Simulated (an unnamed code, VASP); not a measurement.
RuPt7Se16 in VASP and in the unnamed code

```
Ru Pt Se
1.0
     7.44800    0.00000    0.00000
    -3.72400    6.45016    0.00000
     0.00000    0.00000   10.12400
Ru Pt Se
1 7 16
Direct
  0.00000 0.00000 0.00000
  0.00000 0.00000 0.50000
  0.00000 0.50000 0.00000
  0.00000 0.50000 0.50000
  0.50000 0.00000 0.00000
  0.50000 0.00000 0.50000
  0.50000 0.50000 0.00000
  0.50000 0.50000 0.50000
  0.16379 0.32758 0.12721
  0.16654 0.33309 0.62843
  0.16379 0.83621 0.12721
  0.16654 0.83346 0.62843
  0.66667 0.33333 0.12509
  0.66667 0.33333 0.62866
  0.67242 0.83621 0.12721
  0.66691 0.83346 0.62843
  0.33309 0.16654 0.37157
  0.32758 0.16379 0.87279
  0.33333 0.66667 0.37134
  0.33333 0.66667 0.87491
  0.83346 0.16654 0.37157
  0.83621 0.16379 0.87279
  0.83346 0.66691 0.37157
  0.83621 0.67242 0.87279
```

Alike in both runs: task single point; functional PBEsol; k mesh 3 × 3 × 2; occupations gaussian, width 0.05 eV; collinear spin; Hubbard terms Ru d U = 2.0 eV.

|  | VASP | unnamed code |
| --- | --- | --- |
| version | VASP 6.6.1 | unnamed code |
| potentials or method | VASP PAW PBE potentials, release 64 (Ru_pv, Pt, Se) | scalar-relativistic, plane waves, PAW |
| plane-wave cutoff (eV) | 520 | 420 |
| valence electrons in the cell | 180 | 398 |

|  | VASP | unnamed code | unnamed code less VASP |
| --- | --- | --- | --- |
| gap on the k mesh at the Fermi level (eV) | none | none | - |
| pressure (GPa) | -0.8 | -1.0 | -0.16 |
| traceless stress, the component that is largest in VASP (GPa) | -0.98 | -1.01 | -0.038 |
| rms of the force components (eV/Å) | 0.009 | 0.001 | -0.0085 |

VASP's potentials were made for PBE, not for PBEsol. The programs project onto different local orbitals, so the same U acts differently, and such runs can settle in different states. Atom by atom the forces differ by 0.009 eV/Å (rms over components). A gap of «none» marks a metal or a gap that the smearing closes. VASP's potentials hold 180 valence electrons a cell and the unnamed code's 398, so a difference there can come from the potentials and not from the codes. The unnamed code's warnings: filled band counts differ across k points, seeded moment not kept, specified occupation not kept.

Spin-orbit coupling is off throughout.

Cost of the runs:

|  | VASP | unnamed code |
| --- | --- | --- |
| wall time | not given | 31 s |
| run on | 1 MPI rank | 8 threads |
| processor | AMD EPYC 7R13 (Zen 3) | AMD EPYC 9R45 (Zen 5) |
| GPUs | 1 NVIDIA H100 GPU | none |
| launch command | `mpirun -np 1 vasp_std > vasp.out` | `dft run input.yaml --threads 8 --pin off --max-ram 16384MiB --backend cpu --events-out ev --progress --plain --runs-dir out` |

Each time is that of a single run on a shared host, so it is rough. A time includes anything else that the run computed. The unnamed code was a development build.
